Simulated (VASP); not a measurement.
ZnCd3Se3S: single point with PBE

Crystal: ZnCd3Se3S.

```xyz
8
Lattice="5.5254 0.0000 0.0000 0.0000 5.5254 0.0000 0.0000 0.0000 5.6629" Properties=species:S:1:pos:R:3 pbc="T T T"
Zn    2.7627    2.7627    4.9450
Cd    2.7627    2.7627    2.2724
Cd    0.0000    2.7627    0.7589
Cd    2.7627    0.0000    0.7589
Se    0.0000    2.7627    3.6829
Se    2.7627    0.0000    3.6829
Se    0.0000    0.0000    0.9101
S     0.0000    0.0000    3.6912
```

The cell was generated, and may not be a known phase.

```yaml
Program: VASP 6.6.1
Task: single point
Functional: PBE
Potentials_or_basis: VASP PAW PBE potentials, release 64 (Zn, Cd, Se, S)
Cutoff: 500 eV
k_mesh: 2 × 2 × 2
Occupations: gaussian, width 0.15 eV
Spin: no spin polarisation
```

| Property | Result |
| --- | --- |
| Pressure | 0.2 GPa |
| Largest force | 0.072 eV/Å |
| Band gap on the k mesh | zero (bands 36 and 37 overlap by 0.83 eV) |

Forces in eV/Å, atoms in the order of the input:
```
Zn   0.000  0.000  0.041
Cd   0.000  0.000 -0.051
Cd   0.000  0.000  0.056
Cd   0.000  0.000  0.056
Se   0.000  0.000 -0.072
Se   0.000  0.000 -0.072
Se   0.000  0.000  0.014
S    0.000  0.000  0.028
```

Stress tensor (GPa, compression positive):
```
0.01 0.00 0.00
0.00 0.01 0.00
0.00 0.00 0.45
```

Levels at points of the mesh, in eV from the Fermi level:
| k point | band 33 | band 34 | band 35 | band 36 | band 37 | band 38 | band 39 | band 40 |
| --- | --- | --- | --- | --- | --- | --- | --- | --- |
| (0.00, 0.00, 0.00) | -2.47 | -2.47 | -1.11 | -0.64 | 2.03 | 2.72 | 2.72 | 2.94 |
| (0.50, 0.00, 0.00) | -1.91 | -1.61 | -1.02 | -0.13 | 1.22 | 2.15 | 2.22 | 2.87 |
| (0.50, 0.50, 0.00) | -1.16 | -1.16 | -1.07 | -0.97 | 0.09 | 1.87 | 1.87 | 2.95 |
| (0.00, 0.00, 0.50) | -2.09 | -1.64 | -1.32 | 0.22 | 1.26 | 1.26 | 2.68 | 3.06 |
| (0.50, 0.00, 0.50) | -1.25 | -1.10 | -1.09 | -0.69 | 0.46 | 1.19 | 2.01 | 3.44 |
| (0.50, 0.50, 0.50) | -1.02 | -0.87 | -0.82 | -0.61 | -0.61 | 2.11 | 2.55 | 2.55 |

Wall time 43 s on 1 thread of Intel Xeon 8481C, with other jobs on the host, peak memory 0.27 GiB.

Caveat: the k points lie up to 0.57 Å⁻¹ apart, too coarse for converged energies and pressures of a metal.
